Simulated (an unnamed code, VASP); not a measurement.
**One calculation of B, two programs**

```
CELL_PARAMETERS angstrom
0.00000 1.45435 1.45435
1.45435 0.00000 1.45435
1.45435 1.45435 0.00000
ATOMIC_POSITIONS crystal
B 0.00000 0.00000 0.00000
```

Alike in both runs: task single point; functional LDA; k mesh 21 × 21 × 21; occupations fermi-dirac, width 0.1 eV; no spin polarisation.

|  | VASP | unnamed code |
| --- | --- | --- |
| version | VASP 6.6.1 | unnamed code |
| potentials or method | VASP PAW LDA potentials, release 64 (B), cutoff 520 eV | plane waves (420 eV) with PAW, scalar-relativistic |
| valence electrons in the cell | 3 | 3 |

```csv
,VASP,unnamed code,unnamed code less VASP
pressure (GPa),-19.0,-19.3,-0.38
```

LDA's correlation is that of Perdew and Zunger in VASP and of Perdew and Wang (1992) in the unnamed code.

Time and hardware:

|  | VASP | unnamed code |
| --- | --- | --- |
| wall time | not given | 0.61 s |
| run on | 1 core | 2 threads |
| processor | Intel Xeon 6975P-C (Granite Rapids) | Arm Neoverse V1 |
| launch command | `mpirun -np 1 vasp_std > vasp.out` | not recorded |

Each run was timed once on a shared host, so it is rough. A run may also have computed things that aren't shown. The unnamed code was a development build. These times show the scale of the cost.
